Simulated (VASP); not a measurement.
# Mg2CdS3 (P6/mmm) in VASP: notebook

Mg2CdS3 is run at these levels: PBE; tasks: relaxation of cell and atoms.

Program: VASP 6.6.1. These are calculated values, not measurements. Logs are shortened: lines on timing, memory, paths and dates and some standing lists are left out, and cuts for length are marked.

### Step 1. The cell of the first run

It takes space group P6/mmm (No. 191, hexagonal). Conventional cell: a = 6.343 Å, b = 6.343 Å, c = 3.661 Å, α = 90.00°, β = 90.00°, γ = 120.00°. Within 3.4 Å of Mg (site symmetry -6m2) lie 6 S at 2.59 Å. Within 4.8 Å of Cd (site symmetry 6/mmm) lie 2 Cd at 3.66 Å and 12 S at 3.66 Å and 6 Mg at 3.66 Å. S (site symmetry mmm) has 4 Mg at 2.59 Å and 4 S at 3.17 Å within 3.4 Å.

The cell was generated, and may not be a known phase.

### Step 2. Relaxation of cell and atoms, PBE

File INCAR:

```
ALGO = Normal
EDIFF = 1E-7
EDIFFG = -0.08
ENCUT = 600
GGA = PE
GGA_COMPAT = F
IBRION = 2
ISIF = 3
ISMEAR = 0
LASPH = T
LCHARG = F
LREAL = F
LWAVE = F
NELM = 120
NELMIN = 4
NSW = 36
PREC = Accurate
SIGMA = 0.15
```

File KPOINTS:

```
k-points
0
Gamma
  2 2 3
```

File POSCAR:

```
Mg2CdS3
1.0
    6.3426279400      0.0000000000      0.0000000000
   -3.1713139700      5.4928769200      0.0000000000
    0.0000000000      0.0000000000      3.6606389400
Mg Cd S
2 1 3
Direct
    0.3333333300      0.6666666700      0.5000000000
    0.6666666700      0.3333333300      0.5000000000
    0.0000000000      0.0000000000      0.5000000000
    0.5000000000      0.5000000000      0.0000000000
    0.5000000000      0.0000000000      0.0000000000
    0.0000000000      0.5000000000      0.0000000000
```

Potentials or basis: VASP PAW PBE potentials, release 64 (Mg, Cd, S).

Run with:

```sh
$ cat potpaw_PBE.64/Mg/POTCAR potpaw_PBE.64/Cd/POTCAR potpaw_PBE.64/S/POTCAR > POTCAR
$ mpirun -np 1 vasp_std > vasp.out
```

OUTCAR:

```text
EDIFF = 1E-7
   EDIFFG = -0.08
   ENCUT = 600
   GGA = PE
   IBRION = 2
   ISIF = 3
   ISMEAR = 0
   LASPH = T
   LREAL = F
   NELM = 120
   NELMIN = 4
   NSW = 36
   PREC = Accurate

 ion  position               nearest neighbor table
   1  0.333  0.667  0.500-   5 2.59   5 2.59   6 2.59   6 2.59   4 2.59   4 2.59   3 3.66   3 3.66
                             3 3.66
   2  0.667  0.333  0.500-   5 2.59   5 2.59   6 2.59   6 2.59   4 2.59   4 2.59   3 3.66   3 3.66
                             3 3.66
   3  0.000  0.000  0.500-   1 3.66   2 3.66   1 3.66   2 3.66   2 3.66   1 3.66
   4  0.500  0.500  0.000-   1 2.59   2 2.59   1 2.59   2 2.59
   5  0.500  0.000  0.000-   1 2.59   2 2.59   1 2.59   2 2.59
   6  0.000  0.500  0.000-   1 2.59   2 2.59   1 2.59   2 2.59

  LATTYP: Found a hexagonal cell.
 ALAT       =     6.3426279400
 C/A-ratio  =     0.5771486164

  Lattice vectors:

 A1 = (   6.3426279400,   0.0000000000,   0.0000000000)
 A2 = (  -3.1713139700,   5.4928769200,   0.0000000000)
 A3 = (   0.0000000000,   0.0000000000,   3.6606389400)

Analysis of symmetry for initial positions (statically):
=====================================================================
 Subroutine PRICEL returns:
 Original cell was already a primitive cell.

 Routine SETGRP: Setting up the symmetry group for a
 hexagonal supercell.

 Subroutine GETGRP returns: Found 24 space group operations
 (whereof 24 operations were pure point group operations)
 out of a pool of 24 trial point group operations.

The static configuration has the point symmetry D_6h.

Analysis of symmetry for dynamics (positions and initial velocities):
=====================================================================
 Subroutine PRICEL returns:
 Original cell was already a primitive cell.

 Routine SETGRP: Setting up the symmetry group for a
 hexagonal supercell.

 Subroutine GETGRP returns: Found 24 space group operations
 (whereof 24 operations were pure point group operations)
 out of a pool of 24 trial point group operations.

The dynamic configuration has the point symmetry D_6h.

 Subroutine INISYM returns: Found 24 space group operations
 (whereof 24 operations are pure point group operations),
 and found     1 'primitive' translations

----------------------------------------------------------------------------------------

                                     Primitive cell

  volume of cell :     127.5340

  direct lattice vectors                    reciprocal lattice vectors
     6.342627940  0.000000000  0.000000000     0.157663355  0.091026980  0.000000000
    -3.171313970  5.492876920  0.000000000     0.000000000  0.182053961  0.000000000
     0.000000000  0.000000000  3.660638940     0.000000000  0.000000000  0.273176354

  length of vectors
     6.342627940  6.342627938  3.660638940     0.182053961  0.182053961  0.273176354

  position of ions in fractional coordinates (direct lattice)
     0.333333330  0.666666670  0.500000000
     0.666666670  0.333333330  0.500000000
     0.000000000  0.000000000  0.500000000
     0.500000000  0.500000000  0.000000000
     0.500000000  0.000000000  0.000000000
     0.000000000  0.500000000  0.000000000

  ion indices of the primitive-cell ions
   primitive index   ion index
                 1           1
                 2           2
                 3           3
                 4           4
                 5           5
                 6           6

----------------------------------------------------------------------------------------

 KPOINTS: k-points

Automatic generation of k-mesh.
 Grid dimensions read from file:
 generate k-points for:    2    2    3

 Generating k-lattice:

  Cartesian coordinates                     Fractional coordinates (reciprocal lattice)
     0.078831677  0.045513490  0.000000000     0.500000000  0.000000000  0.000000000
     0.000000000  0.091026980  0.000000000     0.000000000  0.500000000  0.000000000
     0.000000000  0.000000000  0.091058785     0.000000000  0.000000000  0.333333333

  Length of vectors
     0.091026980  0.091026980  0.091058785

  Shift w.r.t. Gamma in fractional coordinates (k-lattice)
     0.000000000  0.000000000  0.000000000

 Subroutine IBZKPT returns following result:
 ===========================================

 Found      4 irreducible k-points:

 Following reciprocal coordinates:
            Coordinates               Weight
  0.000000  0.000000  0.000000      1.000000
  0.500000  0.000000  0.000000      3.000000
  0.000000  0.000000  0.333333      2.000000
  0.500000  0.000000  0.333333      6.000000
   k-points           NKPTS =      4   k-points in BZ     NKDIM =      4   number of bands    NBANDS=     21
   number of dos      NEDOS =    301   number of ions     NIONS =      6
   total plane-waves  NPLWV =  87480
   dimension x,y,z NGX =    54 NGY =   54 NGZ =   30
   dimension x,y,z NGXF=   108 NGYF=  108 NGZF=   60
   ions per type =               2   1   3
   NGX,Y,Z   is equivalent  to a cutoff of  14.15, 14.15, 13.62 a.u.
   NGXF,Y,Z  is equivalent  to a cutoff of  28.31, 28.31, 27.25 a.u.
 SYSTEM =  unknown system
   PREC   = accura    normal or accurate (medium, high low for compatibility)
   ISTART =      0    job   : 0-new  1-cont  2-samecut
   ICHARG =      2    charge: 1-file 2-atom 10-const
   ISPIN  =      1    spin polarized calculation?
   LNONCOLLINEAR =      F non collinear calculations
   LSORBIT =      F    spin-orbit coupling
   LASPH  =      T    aspherical Exc in radial PAW
   ENCUT  =  600.0 eV  44.10 Ry    6.64 a.u.  12.67 12.67  7.31*2*pi/ulx,y,z
   NELM   =    120;   NELMIN=  4; NELMDL= -5     # of ELM steps
   EDIFF  = 0.1E-06   stopping-criterion for ELM
   LREAL  =      F    real-space projection
   EDIFFG = -.8E-01   stopping-criterion for IOM
   NSW    =     36    number of steps for IOM
   IBRION =      2    ionic relax: 0-MD 1-quasi-New 2-CG
   NFREE  =      1    steps in history (QN), initial steepest desc. (CG)
   ISIF   =      3    stress and relaxation
   ISYM   =      2    0-nonsym 1-usesym 2-fastsym
   POTIM  = 0.5000    time-step for ionic-motion
   TEBEG  =    0.0;   TEEND  =   0.0 temperature during run
   PSTRESS=    0.0 pullay stress
   NELECT =      34.0000    total number of electrons
   NUPDOWN=      -1.0000    fix difference up-down
   EMIN   =  10.00;   EMAX   =-10.00  energy-range for DOS
   EFERMI =   0.00;   METHOD = LEGACY
   ISMEAR =     0;   SIGMA  =   0.15  broadening in eV -4-tet -1-fermi 0-gaus
   EFERMI_NEDOS =   21; number of points for ismear=-14 and -15
   IALGO  =     38    algorithm
   IMIX   =      4    mixing-type and parameters
     AMIX     =   0.40;   BMIX     =  1.00
     AMIX_MAG =   1.60;   BMIX_MAG =  1.00
  volume/ion in A,a.u.               =      21.26       143.44
  Fermi-wavevector in a.u.,A,eV,Ry     =   1.053641  1.991092 15.104622  1.110158
  Thomas-Fermi vector in A             =   2.188770
   LORBIT       =      0    0 simple, 1 ext, 2 COOP (PROOUT), +10 PAW based schemes
   GGA     = PE    functional components
   LHFCALC =     F    Hartree Fock is set to
   AEXX    =    0.0000 exact exchange contribution
   IVDW    =     0    specifies the selected vdW correction
   LEPSILON=     F    determine dielectric tensor
   LRPA    =     F    only Hartree local field effects (RPA)
 conjugate gradient relaxation of ions
 non-spin polarized calculation
 Gauss-broadening in eV      SIGMA  =   0.15
  energy-cutoff  :      600.00
  volume of cell :      127.53
 maximum number of plane-waves:      4335
 NGX is ok and might be reduce to    54

--------------------------------------- Ionic step        1  -------------------------------------------

 number of electron      34.0000003 magnetization

 Free energy of the ion-electron system (eV)
  ---------------------------------------------------
  ext. energy  EPLUGINS =         0.00000000
  ---------------------------------------------------
  free energy    TOTEN  =       -18.75049905 eV

  energy without entropy =      -18.62283481  energy(sigma->0) =      -18.68666693

------------------------ aborting loop because EDIFF is reached ----------------------------------------

  FORCE on cell =-STRESS in cart. coord.  units (eV):
  Direction    XX          YY          ZZ          XY          YZ          ZX
  --------------------------------------------------------------------------------------
  -------------------------------------------------------------------------------------
  Total        1.7224973      1.7224973     -1.5071519      0.0000000      0.0000000      0.0000000
  in kB       21.6392967     21.6392967    -18.9339671      0.0000000      0.0000000      0.0000000
  external PRESSURE =       8.1148754 kB  Pullay stress =       0.0000000 kB

 VOLUME and BASIS-vectors are now :
 -----------------------------------------------------------------------------
  energy-cutoff  :      600.00
  volume of cell :      127.53
      direct lattice vectors                 reciprocal lattice vectors
     6.342627940  0.000000000  0.000000000     0.157663355  0.091026980  0.000000000
    -3.171313970  5.492876920  0.000000000     0.000000000  0.182053961  0.000000000
     0.000000000  0.000000000  3.660638940     0.000000000  0.000000000  0.273176354

 POSITION                                       TOTAL-FORCE (eV/Angst)
 -----------------------------------------------------------------------------------
     -0.00000      3.66192      1.83032         0.000000      0.000000      0.000000
      3.17131      1.83096      1.83032        -0.000000      0.000000     -0.000000
      0.00000      0.00000      1.83032        -0.000000      0.000000      0.000000
      1.58566      2.74644      0.00000        -0.000000      0.000000      0.000000
      3.17131      0.00000      0.00000        -0.000000      0.000000      0.000000
     -1.58566      2.74644      0.00000        -0.000000      0.000000      0.000000
 -----------------------------------------------------------------------------------
    total drift:                                0.000000     -0.000000      0.000000
[... 110 lines left out ...]
 POSITION                                       TOTAL-FORCE (eV/Angst)
 -----------------------------------------------------------------------------------
     -0.00000      3.85821      1.71059         0.000000     -0.000000      0.000000
      3.34131      1.92911      1.71059        -0.000000     -0.000000     -0.000000
      6.68262      0.00000      1.71059        -0.000000      0.000000      0.000000
      1.67065      2.89366      0.00000        -0.000000     -0.000000      0.000000
      3.34131      0.00000      0.00000        -0.000000     -0.000000      0.000000
      5.01196      2.89366      0.00000        -0.000000     -0.000000      0.000000
 -----------------------------------------------------------------------------------
    total drift:                                0.000000      0.000000      0.000000

  FREE ENERGIE OF THE ION-ELECTRON SYSTEM (eV)
  ---------------------------------------------------
  free  energy   TOTEN  =       -18.9170189445 eV

  energy  without entropy=      -18.8066408724  energy(sigma->0) =      -18.86182991

--------------------------------------- Ionic step        5  -------------------------------------------

 number of electron      34.0000000 magnetization

 Free energy of the ion-electron system (eV)
  ---------------------------------------------------
  ext. energy  EPLUGINS =         0.00000000
  ---------------------------------------------------
  free energy    TOTEN  =       -18.91886706 eV

  energy without entropy =      -18.81081735  energy(sigma->0) =      -18.86484220

 E-fermi :   2.4949     XC(G=0):  -9.1388

 val. band max:        2.4449321408   @ k =   0.0000   0.0000   0.3333
 cond. band min:       2.5470448070   @ k =   0.5000   0.0000   0.3333
 fundamental gap:      0.1021126662
 Fermi energy:         2.4948503908

 k-point     1 :       0.0000    0.0000    0.0000
  band No.  band energies     occupation
      1     -10.3862      2.00000
      2      -9.1153      2.00000
      3      -9.1153      2.00000
      4      -5.5749      2.00000
      5      -5.3501      2.00000
      6      -5.3501      2.00000
[... 13 lines left out ...]
     20       7.8338      0.00000
     21       7.9058      0.00000

 k-point     2 :       0.5000    0.0000    0.0000
  band No.  band energies     occupation
      1     -10.0249      2.00000
      2      -9.6355      2.00000
      3      -9.1233      2.00000
      4      -5.5749      2.00000
      5      -5.3806      2.00000
      6      -5.3658      2.00000
[... 74 lines left out ...]
 VOLUME and BASIS-vectors are now :
 -----------------------------------------------------------------------------
  energy-cutoff  :      600.00
  volume of cell :      133.33
      direct lattice vectors                 reciprocal lattice vectors
     6.686698926  0.000000000  0.000000000     0.149550624  0.086343093 -0.000000000
    -3.343349463  5.790851134  0.000000000     0.000000000  0.172686187 -0.000000000
     0.000000000  0.000000000  3.443413001    -0.000000000 -0.000000000  0.290409544

 POSITION                                       TOTAL-FORCE (eV/Angst)
 -----------------------------------------------------------------------------------
     -0.00000      3.86057      1.72171         0.000000     -0.000000     -0.000000
      3.34335      1.93028      1.72171        -0.000000      0.000000      0.000000
     -3.34335      5.79085      1.72171        -0.000000      0.000000     -0.000000
      1.67167      2.89543      0.00000        -0.000000     -0.000000     -0.000000
      0.00000      5.79085      0.00000        -0.000000      0.000000     -0.000000
     -1.67167      2.89543      0.00000        -0.000000     -0.000000     -0.000000
 -----------------------------------------------------------------------------------
    total drift:                                0.000000     -0.000000      0.000000

  FREE ENERGIE OF THE ION-ELECTRON SYSTEM (eV)
  ---------------------------------------------------
  free  energy   TOTEN  =       -18.9188670560 eV

  energy  without entropy=      -18.8108173459  energy(sigma->0) =      -18.86484220

 reached required accuracy - stopping structural energy minimisation
```

Run time: 2.5 min. Hardware: 1 thread of Intel Xeon 8481C, shared host; peak memory 0.29 GiB.

What came out:

```yaml
Free_energy: -18.9189 eV
Relaxed_volume: 22.22 Å³/atom
Relaxed_cell: a = 6.687 Å, b = 6.687 Å, c = 3.443 Å, α = 90.00°, β = 90.00°, γ = 120.00°
Space_group_after_relaxing_to_0.1_Å: P6/mmm (No. 191)
Energy_gained_by_relaxing: 28.1 meV/atom
Ionic_steps: 5
Pressure_after_relaxing: -0.1 GPa
Band_gap_on_the_k_mesh: zero (bands 17 and 18 overlap by 0.27 eV)
```

The path:
```
step  energy change (eV)  largest force (eV/Å)  pressure (GPa)  volume (Å³)
   1              0.0000                0.0000            0.81       127.53
   2             -0.0613                0.0000            0.41       129.50
   3             -0.1619                0.0000           -0.82       135.17
   4             -0.1665                0.0000            0.38       132.31
   5             -0.1684                0.0000           -0.07       133.33
```

Final structure:
```
CELL_PARAMETERS angstrom
6.68670 0.00000 0.00000
-3.34335 5.79085 0.00000
0.00000 0.00000 3.44341
ATOMIC_POSITIONS crystal
Mg 0.33333 0.66667 0.50000
Mg 0.66667 0.33333 0.50000
Cd 0.00000 0.00000 0.50000
S 0.50000 0.50000 0.00000
S 0.50000 0.00000 0.00000
S 0.00000 0.50000 0.00000
```

Caveat: the k points lie up to 0.61 Å⁻¹ apart in the final cell; semilocal functionals underestimate gaps, and a narrow one can read as zero.

(Continued in part 2 of 2.)

The gap in the log of VASP goes by the Fermi energy; the results here count the filled bands.